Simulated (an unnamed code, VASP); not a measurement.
# One calculation of Ir, two programs

```
Ir
1.0
     0.00000    2.11201    1.55085
     2.11201    0.00000    1.55085
     2.11201    2.11201    0.00000
Ir
1
Direct
  0.00000 0.00000 0.00000
```

Alike in both runs: task single point; functional LDA; k mesh 22 × 22 × 22; occupations gaussian, width 0.15 eV; no spin polarisation.

|  | VASP | unnamed code |
| --- | --- | --- |
| version | VASP 6.6.1 | unnamed code |
| potentials or method | VASP PAW LDA potentials, release 64 (Ir_sv_GW) | scalar-relativistic, plane waves, PAW |
| plane-wave cutoff (eV) | 560 | 420 |
| valence electrons in the cell | 17 | 17 |

```tsv
	VASP	unnamed code	unnamed code less VASP
gap on the k mesh at the Fermi level (eV)	none	none	-
pressure (GPa)	12.5	12.9	+0.42
traceless stress, the component that is largest in VASP (GPa)	17.57	17.77	+0.192
```

The unnamed code warns that its potentials were made for another functional, while VASP's fit it. LDA's correlation is that of Perdew and Zunger in VASP and of Perdew and Wang (1992) in the unnamed code. A gap of «none» marks a metal or a gap that the smearing closes.

Spin-orbit coupling is off throughout.

Run times:

|  | VASP | unnamed code |
| --- | --- | --- |
| wall time | not given | 9.1 s |
| run on | 1 core | 1 thread |
| processor | Intel Xeon 6975P-C (Granite Rapids) | Intel Xeon Platinum 8223CL (Skylake/Cascade Lake) |
| launch command | `mpirun -np 1 vasp_std > vasp.out` | `dft run input.yaml --threads 1 --pin off --max-ram 2048MiB --backend cpu --events-out ev --progress --plain --runs-dir out` |

Each time is that of a single run on a shared host, so it is rough. A run may also have computed things that aren't shown. The unnamed code was a development build.
